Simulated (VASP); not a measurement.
# Al (P6_3/mmc) in VASP: single point with r2SCAN

Aim: the single point of Al with r2SCAN.

All numbers are computed with VASP 6.6.1; they aren't measurements. Logs are shortened: lines on timing, memory, paths and dates and some standing lists are left out, and cuts for length are marked.

## Step 1: The cell of the first run

Symmetry: P6_3/mmc, No. 194, hexagonal system. The conventional cell has a = 2.850 Å, b = 2.850 Å, c = 4.637 Å, α = 90.00°, β = 90.00°, γ = 120.00°. Within 3.7 Å of Al (site symmetry -6m2) lie 12 Al at 2.84 to 2.85 Å.

This isn't the form of Al at room conditions, which is fcc.

## Step 2: Single point, r2SCAN

The input, POSCAR:

```
Al
1.0
    2.8502423163      0.0000000000      0.0000000000
   -1.4251211582      2.4683822529      0.0000000000
    0.0000000000      0.0000000000      4.6365687234
Al
2
Direct
    0.3333333333      0.6666666667      0.2500000000
    0.6666666667      0.3333333333      0.7500000000
```

The input, INCAR.step1:

```
SYSTEM = Al
PREC     = Accurate       ! precision mode
ENCUT    = 550            ! plane-wave cutoff, eV
ISMEAR   = 0              ! smearing method
SIGMA    = 0.1            ! smearing width, eV
LREAL    = .False.        ! projectors in reciprocal space
LASPH    = .True.         ! aspherical terms in the spheres
NELM     = 120            ! most SCF steps
NBANDS   = 10             ! bands
GGA      = PE             ! functional
ALGO     = Normal         ! electronic algorithm
EDIFF    = 1E-5           ! SCF threshold, eV
LWAVE    = .True.         ! write WAVECAR
LCHARG   = .False.        ! write CHGCAR
GGA_COMPAT= .False.
```

The input, INCAR.step2:

```
SYSTEM = Al
PREC     = Accurate       ! precision mode
ENCUT    = 550            ! plane-wave cutoff, eV
EDIFF    = 1E-6           ! SCF threshold, eV
ISMEAR   = 0              ! smearing method
SIGMA    = 0.1            ! smearing width, eV
LREAL    = .False.        ! projectors in reciprocal space
LASPH    = .True.         ! aspherical terms in the spheres
NELM     = 120            ! most SCF steps
ALGO     = Normal         ! electronic algorithm
ISIF     = 2              ! what is computed and relaxed
LWAVE    = .False.        ! write WAVECAR
LCHARG   = .False.        ! write CHGCAR
METAGGA  = R2SCAN         ! meta-GGA
LMIXTAU  = .True.       
NBANDS   = 10             ! bands
ISTART   = 1            
GGA_COMPAT= .False.
```

The input, KPOINTS:

```
regular mesh
0
Gamma
  18 18 10
  0 0 0
```

Potentials or basis: VASP PAW PBE potentials, release 64 (Al).

Started as:

```console
cat potpaw_PBE.64/Al/POTCAR > POTCAR
cp INCAR.step1 INCAR
mpirun -np 1 vasp_std > vasp.out
cp INCAR.step2 INCAR
mpirun -np 1 vasp_std > vasp.out
```

OUTCAR:

```text
SYSTEM = Al
   PREC = Accurate
   ENCUT = 550
   EDIFF = 1E-6
   ISMEAR = 0
   LREAL = .False.
   LASPH = .True.
   NELM = 120
   ISIF = 2
   METAGGA = R2SCAN
   ISTART = 1

 ion  position               nearest neighbor table
   1  0.333  0.667  0.250-   2 2.84   2 2.84   2 2.84   2 2.84   2 2.84   2 2.84
   2  0.667  0.333  0.750-   1 2.84   1 2.84   1 2.84   1 2.84   1 2.84   1 2.84

  LATTYP: Found a hexagonal cell.
 ALAT       =     2.8502423163
 C/A-ratio  =     1.6267279090

  Lattice vectors:

 A1 = (   2.8502423163,   0.0000000000,   0.0000000000)
 A2 = (  -1.4251211582,   2.4683822529,   0.0000000000)
 A3 = (   0.0000000000,   0.0000000000,   4.6365687234)

Analysis of symmetry for initial positions (statically):
=====================================================================
 Subroutine PRICEL returns:
 Original cell was already a primitive cell.

 Routine SETGRP: Setting up the symmetry group for a
 hexagonal supercell.

 Subroutine GETGRP returns: Found 24 space group operations
 (whereof 12 operations were pure point group operations)
 out of a pool of 24 trial point group operations.

The static configuration has the point symmetry D_3d.
 The point group associated with its full space group is D_6h.

Analysis of symmetry for dynamics (positions and initial velocities):
=====================================================================
 Subroutine PRICEL returns:
 Original cell was already a primitive cell.

 Routine SETGRP: Setting up the symmetry group for a
 hexagonal supercell.

 Subroutine GETGRP returns: Found 24 space group operations
 (whereof 12 operations were pure point group operations)
 out of a pool of 24 trial point group operations.

The dynamic configuration has the point symmetry D_3d.
 The point group associated with its full space group is D_6h.

 Subroutine INISYM returns: Found 24 space group operations
 (whereof 12 operations are pure point group operations),
 and found     1 'primitive' translations

----------------------------------------------------------------------------------------

                                     Primitive cell

  volume of cell :      32.6205

  direct lattice vectors                    reciprocal lattice vectors
     2.850242316  0.000000000  0.000000000     0.350847363  0.202561819  0.000000000
    -1.425121158  2.468382253  0.000000000     0.000000000  0.405123639  0.000000000
     0.000000000  0.000000000  4.636568723     0.000000000  0.000000000  0.215676734

  length of vectors
     2.850242316  2.850242316  4.636568723     0.405123639  0.405123639  0.215676734

  position of ions in fractional coordinates (direct lattice)
     0.333333333  0.666666667  0.250000000
     0.666666667  0.333333333  0.750000000

  ion indices of the primitive-cell ions
   primitive index   ion index
                 1           1
                 2           2

----------------------------------------------------------------------------------------

 KPOINTS: regular mesh

Automatic generation of k-mesh.
 Grid dimensions read from file:
 generate k-points for:   18   18   10

 Generating k-lattice:

  Cartesian coordinates                     Fractional coordinates (reciprocal lattice)
     0.019491520  0.011253434  0.000000000     0.055555556 -0.000000000  0.000000000
     0.000000000  0.022506869  0.000000000     0.000000000  0.055555556  0.000000000
     0.000000000  0.000000000  0.021567673     0.000000000  0.000000000  0.100000000

  Length of vectors
     0.022506869  0.022506869  0.021567673

  Shift w.r.t. Gamma in fractional coordinates (k-lattice)
     0.000000000  0.000000000  0.000000000

 Subroutine IBZKPT returns following result:
 ===========================================

 Found    222 irreducible k-points:

 Following reciprocal coordinates:
            Coordinates               Weight
  0.000000  0.000000  0.000000      1.000000
  0.055556  0.000000  0.000000      6.000000
  0.111111  0.000000  0.000000      6.000000
  0.166667  0.000000  0.000000      6.000000
  0.222222  0.000000  0.000000      6.000000
  0.277778  0.000000  0.000000      6.000000
[... 16 lines left out ...]
  0.333333  0.111111  0.000000     12.000000
  0.388889  0.111111  0.000000     12.000000
 [... further k-points ...]
   k-points           NKPTS =    222   k-points in BZ     NKDIM =    222   number of bands    NBANDS=     10
   number of dos      NEDOS =    301   number of ions     NIONS =      2
   total plane-waves  NPLWV =  20736
   dimension x,y,z NGX =    24 NGY =   24 NGZ =   36
   dimension x,y,z NGXF=    48 NGYF=   48 NGZF=   72
   ions per type =               2
   NGX,Y,Z   is equivalent  to a cutoff of  14.00, 14.00, 12.91 a.u.
   NGXF,Y,Z  is equivalent  to a cutoff of  28.00, 28.00, 25.82 a.u.
 SYSTEM =  Al
   PREC   = accura    normal or accurate (medium, high low for compatibility)
   ISTART =      1    job   : 0-new  1-cont  2-samecut
   ICHARG =      0    charge: 1-file 2-atom 10-const
   ISPIN  =      1    spin polarized calculation?
   LNONCOLLINEAR =      F non collinear calculations
   LSORBIT =      F    spin-orbit coupling
   LASPH  =      T    aspherical Exc in radial PAW
   ENCUT  =  550.0 eV  40.42 Ry    6.36 a.u.   5.45  5.45  8.87*2*pi/ulx,y,z
   NELM   =    120;   NELMIN=  2; NELMDL=  0     # of ELM steps
   EDIFF  = 0.1E-05   stopping-criterion for ELM
   LREAL  =      F    real-space projection
   EDIFFG = 0.1E-04   stopping-criterion for IOM
   NSW    =      0    number of steps for IOM
   IBRION =     -1    ionic relax: 0-MD 1-quasi-New 2-CG
   NFREE  =      0    steps in history (QN), initial steepest desc. (CG)
   ISIF   =      2    stress and relaxation
   ISYM   =      2    0-nonsym 1-usesym 2-fastsym
   POTIM  = 0.5000    time-step for ionic-motion
   TEBEG  =    0.0;   TEEND  =   0.0 temperature during run
   PSTRESS=    0.0 pullay stress
   NELECT =       6.0000    total number of electrons
   NUPDOWN=      -1.0000    fix difference up-down
   EMIN   =  10.00;   EMAX   =-10.00  energy-range for DOS
   EFERMI =   0.00;   METHOD = LEGACY
   ISMEAR =     0;   SIGMA  =   0.10  broadening in eV -4-tet -1-fermi 0-gaus
   EFERMI_NEDOS =   21; number of points for ismear=-14 and -15
   IALGO  =     38    algorithm
   IMIX   =      4    mixing-type and parameters
     AMIX     =   0.40;   BMIX     =  1.00
     AMIX_MAG =   1.60;   BMIX_MAG =  1.00
  volume/ion in A,a.u.               =      16.31       110.07
  Fermi-wavevector in a.u.,A,eV,Ry     =   0.931026  1.759383 11.793647  0.866809
  Thomas-Fermi vector in A             =   2.057476
   LORBIT       =      0    0 simple, 1 ext, 2 COOP (PROOUT), +10 PAW based schemes
   METAGGA = R2SCAN    functional components
   LHFCALC =     F    Hartree Fock is set to
   AEXX    =    0.0000 exact exchange contribution
   IVDW    =     0    specifies the selected vdW correction
   LEPSILON=     F    determine dielectric tensor
   LRPA    =     F    only Hartree local field effects (RPA)
 non-spin polarized calculation
 Gauss-broadening in eV      SIGMA  =   0.10
  energy-cutoff  :      550.00
  volume of cell :       32.62
 maximum number of plane-waves:       989
 NGX is ok and might be reduce to    24

 number of electron       6.0000000 magnetization

 Free energy of the ion-electron system (eV)
  ---------------------------------------------------
  ext. energy  EPLUGINS =         0.00000000
  ---------------------------------------------------
  free energy    TOTEN  =       -13.39275711 eV

  energy without entropy =      -13.38789167  energy(sigma->0) =      -13.39032439

 E-fermi :   8.1531     XC(G=0): -10.9579

 val. band max:        8.1468264306   @ k =   0.0000   0.0000   0.3000
 cond. band min:       8.1861263041   @ k =   0.2222   0.2222   0.0000
 fundamental gap:      0.0392998735
 Fermi energy:         8.1530643262

 k-point     1 :       0.0000    0.0000    0.0000
  band No.  band energies     occupation
      1      -3.7915      2.00000
      2       3.1126      2.00000
      3       3.6338      2.00000
      4      19.5020      0.00000
      5      19.5020      0.00000
      6      19.8006      0.00000
      7      19.8006      0.00000
      8      21.0292      0.00000
      9      23.1871      0.00000
     10      23.8593      0.00000

 k-point     2 :       0.0556    0.0000    0.0000
  band No.  band energies     occupation
      1      -3.7118      2.00000
      2       3.1869      2.00000
      3       3.7105      2.00000
      4      17.7914      0.00000
      5      18.4866      0.00000
      6      19.6990      0.00000
      7      20.9453      0.00000
      8      21.7602      0.00000
      9      23.5884      0.00000
     10      23.8169      0.00000

 k-point     3 :       0.1111    0.0000    0.0000
  band No.  band energies     occupation
      1      -3.4729      2.00000
      2       3.4099      2.00000
      3       3.9398      2.00000
      4      15.5882      0.00000
      5      17.4708      0.00000
      6      18.8539      0.00000
      7      21.7276      0.00000
      8      21.8287      0.00000
      9      22.3054      0.00000
     10      23.1014      0.00000

 k-point     4 :       0.1667    0.0000    0.0000
  band No.  band energies     occupation
      1      -3.0757      2.00000
      2       3.7815      2.00000
      3       4.3177      2.00000
      4      13.4057      0.00000
      5      16.5888      0.00000
      6      17.8516      0.00000
      7      19.7368      0.00000
      8      20.3190      0.00000
      9      22.6274      0.00000
     10      22.9182      0.00000
[... 222 lines left out ...]
 k-point    22 :       0.2778    0.1111    0.0000
  band No.  band energies     occupation
      1      -0.7156      2.00000
      2       6.0088      2.00000
      3       6.2434      2.00000
      4       7.9876      1.98072
      5      11.5774      0.00000
      6      14.0689      0.00000
      7      14.9285      0.00000
      8      18.2462      0.00000
      9      18.6834      0.00000
     10      19.8269      0.00000

 k-point    23 :       0.3333    0.1111    0.0000
  band No.  band energies     occupation
      1       0.2942      2.00000
      2       5.5983      2.00000
      3       6.9684      2.00000
      4       7.8405      1.99999
      5      11.0986      0.00000
      6      12.3892      0.00000
      7      13.5059      0.00000
      8      17.8501      0.00000
      9      18.3656      0.00000
     10      19.4923      0.00000

 k-point    24 :       0.3889    0.1111    0.0000
  band No.  band energies     occupation
      1       1.4488      2.00000
      2       4.1534      2.00000
      3       8.0566      1.82767
      4       8.7205      0.00000
      5      10.5532      0.00000
      6      10.8644      0.00000
      7      12.4473      0.00000
      8      17.6148      0.00000
      9      18.1733      0.00000
     10      19.2880      0.00000

 [... further k-points ...]

------------------------ aborting loop because EDIFF is reached ----------------------------------------

  FORCE on cell =-STRESS in cart. coord.  units (eV):
  Direction    XX          YY          ZZ          XY          YZ          ZX
  --------------------------------------------------------------------------------------
  -------------------------------------------------------------------------------------
  Total       -0.3705751     -0.3705751     -0.4204136      0.0000000      0.0000000      0.0000000
  in kB      -18.2010260    -18.2010260    -20.6488750      0.0000000      0.0000000      0.0000000
  external PRESSURE =     -19.0169756 kB  Pullay stress =       0.0000000 kB

 VOLUME and BASIS-vectors are now :
 -----------------------------------------------------------------------------
  energy-cutoff  :      550.00
  volume of cell :       32.62
      direct lattice vectors                 reciprocal lattice vectors
     2.850242316  0.000000000  0.000000000     0.350847363  0.202561819  0.000000000
    -1.425121158  2.468382253  0.000000000     0.000000000  0.405123639  0.000000000
     0.000000000  0.000000000  4.636568723     0.000000000  0.000000000  0.215676734

 POSITION                                       TOTAL-FORCE (eV/Angst)
 -----------------------------------------------------------------------------------
     -0.00000      1.64559      1.15914         0.000000      0.000000      0.000000
      1.42512      0.82279      3.47743        -0.000000     -0.000000      0.000000
 -----------------------------------------------------------------------------------
    total drift:                               -0.000000      0.000000     -0.000000

  FREE ENERGIE OF THE ION-ELECTRON SYSTEM (eV)
  ---------------------------------------------------
  free  energy   TOTEN  =       -13.3927571148 eV

  energy  without entropy=      -13.3878916738  energy(sigma->0) =      -13.39032439
```

Run time: 3.1 min. Hardware: 1 thread of Intel Xeon 8481C, shared host; peak memory 0.2 GiB.

What came out:

| Quantity | Value |
| --- | --- |
| Free energy | -13.3928 eV |
| Pressure | -1.9 GPa |
| Band gap on the k mesh | zero (bands 3 and 4 overlap by 7.82 eV) |

Levels at points of the mesh, in eV from the Fermi level:
```
           k point  band 1  band 2  band 3  band 4  band 5  band 6  band 7  band 8
(0.00, 0.00, 0.00)  -11.94   -5.04   -4.52   11.35   11.35   11.65   11.65   12.88
(0.50, 0.00, 0.00)   -5.67   -5.61    0.60    1.33    1.43    2.02    6.00    7.99
(0.00, 0.00, 0.50)  -10.12  -10.12    3.75    3.75   12.54   12.54   12.54   12.54
(0.50, 0.00, 0.50)   -4.30   -4.30   -3.39   -3.39    7.56    7.56    7.99    7.99
```

Caveat: the PAW data sets were made with another functional, which shifts forces and pressure a little.

The gap in the log of VASP goes by the Fermi energy; the results here count the filled bands.